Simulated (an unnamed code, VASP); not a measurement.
Rh: VASP beside the unnamed code

INCAR

```
SYSTEM = Rh
  PREC = Accurate
  ENCUT = 520
  EDIFF = 1E-7
  ISMEAR = 0
  SIGMA = 0.15
  LREAL = .FALSE.
  LASPH = .TRUE.
  NELM = 80
  ALGO = Fast
  ISIF = 2
  LWAVE = .FALSE.
  LCHARG = .TRUE.
  GGA = CA
  LELF = .TRUE.
  LVHAR = .TRUE.
  NBANDS = 38
```

The input KPOINTS:

```
regular mesh
0
G
  18 18 6
  0 0 0
```

Contents of POSCAR:

```
Rh
1.0
    2.3163316546      0.0000000000      0.0000000000
   -1.1581658273      2.3433657154      0.0000000000
    0.0000000000      0.0000000000      9.6202383977
Rh
4
Direct
    0.0000000000      0.0000000000      0.0000000000
    0.3333333333      0.6666666667      0.2500000000
    0.0000000000      0.0000000000      0.5000000000
    0.6666666667      0.3333333333      0.7500000000
```

Input for the unnamed code:

```yaml
crystal:
  lattice:
    - [2.3163316546, 0.0, 0.0]
    - [-1.1581658273, 2.3433657154, 0.0]
    - [0.0, 0.0, 9.6202383977]
  atoms:
    - { symbol: Rh, position: [0.0, 0.0, 0.0] }
    - { symbol: Rh, position: [0.3333333333, 0.6666666667, 0.25] }
    - { symbol: Rh, position: [0.0, 0.0, 0.5] }
    - { symbol: Rh, position: [0.6666666667, 0.3333333333, 0.75] }
basis:
  ecutwfc: 420
kpoints:
  mp_grid: { grid: [18, 18, 6] }
hamiltonian:
  xc: lda
  pseudopotentials: { kind: paw, paw: { folder: soft_1 } }
scf:
  occupations: { method: gaussian, width: 0.15 }
output:
  forces: true
  stress: true
  eigenvalues: true
```

Change from the starting cell: strain +e along x and -e along y -0.0733, strain +e along z and -e/2 along x and y +0.1100.

Alike in both runs: task single point; functional LDA; k mesh 18 × 18 × 6; occupations gaussian, width 0.15 eV; no spin polarisation.

|  | VASP | unnamed code |
| --- | --- | --- |
| version | VASP 6.6.1 | unnamed code |
| potentials or method | VASP PAW LDA potentials, release 64 (Rh_pv) | scalar-relativistic, plane waves, PAW |
| plane-wave cutoff (eV) | 520 | 420 |
| valence electrons in the cell | 60 | 68 |

```tsv
	VASP	unnamed code	unnamed code less VASP
gap on the k mesh at the Fermi level (eV)	none	none	-
pressure (GPa)	26.1	25.0	-1.09
traceless stress, the component that is largest in VASP (GPa)	68.36	67.83	-0.526
rms of the force components (eV/Å)	0.087	0.085	-0.0025
```

The unnamed code warns that its potentials were made for another functional, while VASP's fit it. LDA's correlation is that of Perdew and Zunger in VASP and of Perdew and Wang (1992) in the unnamed code. Atom by atom the forces differ by 0.003 eV/Å (rms over components). A gap of «none» marks a metal or a gap that the smearing closes. VASP's potentials hold 60 valence electrons a cell and the unnamed code's 68, so a difference there can come from the potentials and not from the codes.

Time and hardware:

|  | VASP | unnamed code |
| --- | --- | --- |
| wall time | not given | 31 s |
| run on | 1 core | 2 threads |
| processor | Intel Xeon Platinum 8259CL (Skylake/Cascade Lake) | Arm Neoverse N1 |
| launch command | `mpirun -np 1 vasp_std > vasp.out` | `dft run input.yaml --threads 2 --pin off --max-ram 4096MiB --backend cpu --events-out ev --progress --plain --runs-dir out` |

Each time is that of a single run on a host shared with other jobs, which can slow it. A run may also have computed things that aren't shown. The unnamed code was a development build. These times show the scale of the cost.
